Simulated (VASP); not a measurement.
Wanted: the native input for a VASP 6.6.1 run.

```
Task                   : single point
Functional             : PBE
Potentials or basis    : VASP PAW PBE potentials, release 64 (In_d, P)
Cutoff                 : 400 eV
k mesh                 : 9 × 9 × 1
Occupations            : gaussian, width 0.02 eV
Spin                   : no spin polarisation
Dipole correction      : yes
Further INCAR settings : ALGO = Normal; EDIFF = 1e-06; NBANDS = 16; NELMDL = -8
```

The structure of InP lies in POSCAR:

```
InP
1.0
    4.4340000000      0.0000000000      0.0000000000
   -2.2170000000      3.8399566404      0.0000000000
    0.0000000000      0.0000000000     28.0000000000
In P
1 1
Direct
    0.3333333333      0.6666666667      0.5153035714
    0.6666666667      0.3333333333      0.4846964286
```

One way to write it, as run:

INCAR

```
  ALGO = Normal
  DIPOL = 0.5 0.5 0.500
  EDIFF = 1E-6
  ENCUT = 400
  GGA = PE
  GGA_COMPAT = False
  IDIPOL = 3
  ISIF = 2
  ISMEAR = 0
  LASPH = True
  LCHARG = False
  LDIPOL = True
  LREAL = False
  LWAVE = False
  NBANDS = 16
  NELM = 120
  NELMDL = -8
  PREC = Accurate
  SIGMA = 0.02
```

KPOINTS

```
k-points
0
Gamma
  9 9 1
```

Potentials or basis: VASP PAW PBE potentials, release 64 (In_d, P).

The run is started by

```bash
$ cat potpaw_PBE.64/In_d/POTCAR potpaw_PBE.64/P/POTCAR > POTCAR
$ mpirun -np 1 vasp_std > vasp.out
```

Results of the run:

```json
{
  "Largest force": "1.133 eV/Å",
  "Band gap on the k mesh": "0.98 eV"
}
```

Caveat: spin-orbit coupling is left out, which moves the levels of the heavy elements.

Wall time 4.9 min on 1 thread of Intel Xeon 8259CL (shared host), peak memory 0.44 GiB.
